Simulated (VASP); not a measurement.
# Sr (Pm-3m) in VASP: single point with PBEsol

Aim: the single point of Sr with PBEsol.

All numbers are computed with VASP 6.6.1; they aren't measurements. Logs are shortened: lines on timing, memory, paths and dates and some standing lists are left out, and cuts for length are marked.

## (1) The cell of the first run

Symmetry: Pm-3m, No. 221, cubic system. Conventional cell: a = 5.411 Å, b = 5.411 Å, c = 5.411 Å, α = 90.00°, β = 90.00°, γ = 90.00°. Sr (site symmetry 4/mmm) has 8 Sr at 3.83 Å within 5.0 Å.

This isn't the form of Sr at room conditions, which is fcc.

## (2) Single point, PBEsol

The input, INCAR:

```
SYSTEM = Sr
  PREC = Accurate
  ENCUT = 500
  EDIFF = 1E-6
  ISMEAR = -1
  SIGMA = 0.1
  LREAL = .False.
  LASPH = .True.
  NELM = 120
  ALGO = Normal
  ISIF = 2
  LWAVE = .False.
  LCHARG = .True.
  GGA = PS
  LELF = .True.
  LVHAR = .True.
  NBANDS = 22
  GGA_COMPAT = .False.
```

The input, KPOINTS:

```
regular mesh
0
Gamma
  5 5 5
  0 0 0
```

The input, POSCAR:

```
Sr
1.0
    5.4109010000      0.0000000000      0.0000000000
    0.0000000000      5.4109010000      0.0000000000
    0.0000000000      0.0000000000      5.4109010000
Sr
3
Direct
    0.5000000000      0.0000000000      0.5000000000
    0.0000000000      0.5000000000      0.5000000000
    0.5000000000      0.5000000000      0.0000000000
```

Potentials or basis: VASP PAW PBE potentials, release 64 (Sr_sv).

Started as:

```console
> cat potpaw_PBE.64/Sr_sv/POTCAR > POTCAR
> mpirun -np 1 vasp_std > vasp.out
```

OUTCAR:

```text
SYSTEM = Sr
   PREC = Accurate
   ENCUT = 500
   EDIFF = 1E-6
   ISMEAR = -1
   LREAL = .False.
   LASPH = .True.
   NELM = 120
   ISIF = 2
   GGA = PS

 ion  position               nearest neighbor table
   1  0.500  0.000  0.500-   2 3.83   3 3.83   3 3.83   2 3.83   3 3.83   3 3.83   2 3.83   2 3.83

   2  0.000  0.500  0.500-   1 3.83   3 3.83   3 3.83   1 3.83   1 3.83   3 3.83   3 3.83   1 3.83

   3  0.500  0.500  0.000-   1 3.83   2 3.83   1 3.83   2 3.83   1 3.83   1 3.83   2 3.83   2 3.83

  LATTYP: Found a simple cubic cell.
 ALAT       =     5.4109010000

  Lattice vectors:

 A1 = (   5.4109010000,   0.0000000000,   0.0000000000)
 A2 = (   0.0000000000,   5.4109010000,   0.0000000000)
 A3 = (   0.0000000000,   0.0000000000,   5.4109010000)

Analysis of symmetry for initial positions (statically):
=====================================================================
 Subroutine PRICEL returns:
 Original cell was already a primitive cell.

 Routine SETGRP: Setting up the symmetry group for a
 simple cubic supercell.

 Subroutine GETGRP returns: Found 48 space group operations
 (whereof 48 operations were pure point group operations)
 out of a pool of 48 trial point group operations.

The static configuration has the point symmetry O_h .

Analysis of symmetry for dynamics (positions and initial velocities):
=====================================================================
 Subroutine PRICEL returns:
 Original cell was already a primitive cell.

 Routine SETGRP: Setting up the symmetry group for a
 simple cubic supercell.

 Subroutine GETGRP returns: Found 48 space group operations
 (whereof 48 operations were pure point group operations)
 out of a pool of 48 trial point group operations.

The dynamic configuration has the point symmetry O_h .

 Subroutine INISYM returns: Found 48 space group operations
 (whereof 48 operations are pure point group operations),
 and found     1 'primitive' translations

----------------------------------------------------------------------------------------

                                     Primitive cell

  volume of cell :     158.4195

  direct lattice vectors                    reciprocal lattice vectors
     5.410901000  0.000000000  0.000000000     0.184812104  0.000000000  0.000000000
     0.000000000  5.410901000  0.000000000     0.000000000  0.184812104  0.000000000
     0.000000000  0.000000000  5.410901000     0.000000000  0.000000000  0.184812104
[... 69 lines left out ...]
   ENCUT  =  500.0 eV  36.75 Ry    6.06 a.u.   9.87  9.87  9.87*2*pi/ulx,y,z
   NELM   =    120;   NELMIN=  2; NELMDL= -5     # of ELM steps
   EDIFF  = 0.1E-05   stopping-criterion for ELM
   LREAL  =      F    real-space projection
   EDIFFG = 0.1E-04   stopping-criterion for IOM
   NSW    =      0    number of steps for IOM
   IBRION =     -1    ionic relax: 0-MD 1-quasi-New 2-CG
   NFREE  =      0    steps in history (QN), initial steepest desc. (CG)
   ISIF   =      2    stress and relaxation
   ISYM   =      2    0-nonsym 1-usesym 2-fastsym
   POTIM  = 0.5000    time-step for ionic-motion
   TEBEG  =    0.0;   TEEND  =   0.0 temperature during run
   PSTRESS=    0.0 pullay stress
   NELECT =      30.0000    total number of electrons
   NUPDOWN=      -1.0000    fix difference up-down
   EMIN   =  10.00;   EMAX   =-10.00  energy-range for DOS
   EFERMI =   0.00;   METHOD = LEGACY
   ISMEAR =    -1;   SIGMA  =   0.10  broadening in eV -4-tet -1-fermi 0-gaus
   EFERMI_NEDOS =   21; number of points for ismear=-14 and -15
   IALGO  =     38    algorithm
   IMIX   =      4    mixing-type and parameters
     AMIX     =   0.40;   BMIX     =  1.00
     AMIX_MAG =   1.60;   BMIX_MAG =  1.00
  volume/ion in A,a.u.               =      52.81       356.36
  Fermi-wavevector in a.u.,A,eV,Ry     =   0.940111  1.776552 12.024940  0.883808
  Thomas-Fermi vector in A             =   2.067490
   LORBIT       =      0    0 simple, 1 ext, 2 COOP (PROOUT), +10 PAW based schemes
   GGA     = PS    functional components
   LHFCALC =     F    Hartree Fock is set to
   AEXX    =    0.0000 exact exchange contribution
   IVDW    =     0    specifies the selected vdW correction
   LEPSILON=     F    determine dielectric tensor
   LRPA    =     F    only Hartree local field effects (RPA)
 non-spin polarized calculation
  energy-cutoff  :      500.00
  volume of cell :      158.42
 maximum number of plane-waves:      4036
 NGX is ok and might be reduce to    40

 number of electron      29.9999999 magnetization

 Free energy of the ion-electron system (eV)
  ---------------------------------------------------
  ext. energy  EPLUGINS =         0.00000000
  ---------------------------------------------------
  free energy    TOTEN  =        -4.29386544 eV

  energy without entropy =       -4.15401198  energy(sigma->0) =       -4.22393871

 E-fermi :   1.4391     XC(G=0):  -7.4850

 val. band max:        1.3909933047   @ k =   0.4000   0.4000   0.2000
 cond. band min:       1.4546336421   @ k =   0.2000   0.2000   0.2000
 fundamental gap:      0.0636403375
 Fermi energy:         1.4390572518

 k-point     1 :       0.0000    0.0000    0.0000
  band No.  band energies     occupation
      1     -34.9778      2.00000
      2     -34.9178      2.00000
      3     -34.9178      2.00000
      4     -17.1734      2.00000
      5     -17.1734      2.00000
      6     -17.1734      2.00000
[... 239 lines left out ...]
     21       3.6839      0.00000
     22       3.6841      0.00000

------------------------ aborting loop because EDIFF is reached ----------------------------------------

  FORCE on cell =-STRESS in cart. coord.  units (eV):
  Direction    XX          YY          ZZ          XY          YZ          ZX
  --------------------------------------------------------------------------------------
  -------------------------------------------------------------------------------------
  Total        1.8745377      1.8745377      1.8745377      0.0000000     -0.0000000      0.0000000
  in kB       18.9581517     18.9581517     18.9581517      0.0000000     -0.0000000      0.0000000
  external PRESSURE =      18.9581517 kB  Pullay stress =       0.0000000 kB

 VOLUME and BASIS-vectors are now :
 -----------------------------------------------------------------------------
  energy-cutoff  :      500.00
  volume of cell :      158.42
      direct lattice vectors                 reciprocal lattice vectors
     5.410901000  0.000000000  0.000000000     0.184812104  0.000000000  0.000000000
     0.000000000  5.410901000  0.000000000     0.000000000  0.184812104  0.000000000
     0.000000000  0.000000000  5.410901000     0.000000000  0.000000000  0.184812104

 POSITION                                       TOTAL-FORCE (eV/Angst)
 -----------------------------------------------------------------------------------
      2.70545      0.00000      2.70545         0.000000      0.000000      0.000000
      0.00000      2.70545      2.70545         0.000000      0.000000      0.000000
      2.70545      2.70545      0.00000         0.000000      0.000000      0.000000
 -----------------------------------------------------------------------------------
    total drift:                                0.000000     -0.000000     -0.000000

  FREE ENERGIE OF THE ION-ELECTRON SYSTEM (eV)
  ---------------------------------------------------
  free  energy   TOTEN  =        -4.2938654440 eV

  energy  without entropy=       -4.1540119804  energy(sigma->0) =       -4.22393871
```

It took 30 s on 1 thread of Intel Xeon 8481C, shared host; peak memory 0.24 GiB.

Results:

```yaml
Free_energy: -4.2939 eV
Pressure: 1.9 GPa
Band_gap_on_the_k_mesh: zero (bands 15 and 16 overlap by 0.45 eV)
```

Caveat: the PAW data sets were made with another functional, which shifts forces and pressure a little.

The gap in the log of VASP goes by the Fermi energy; the results here count the filled bands.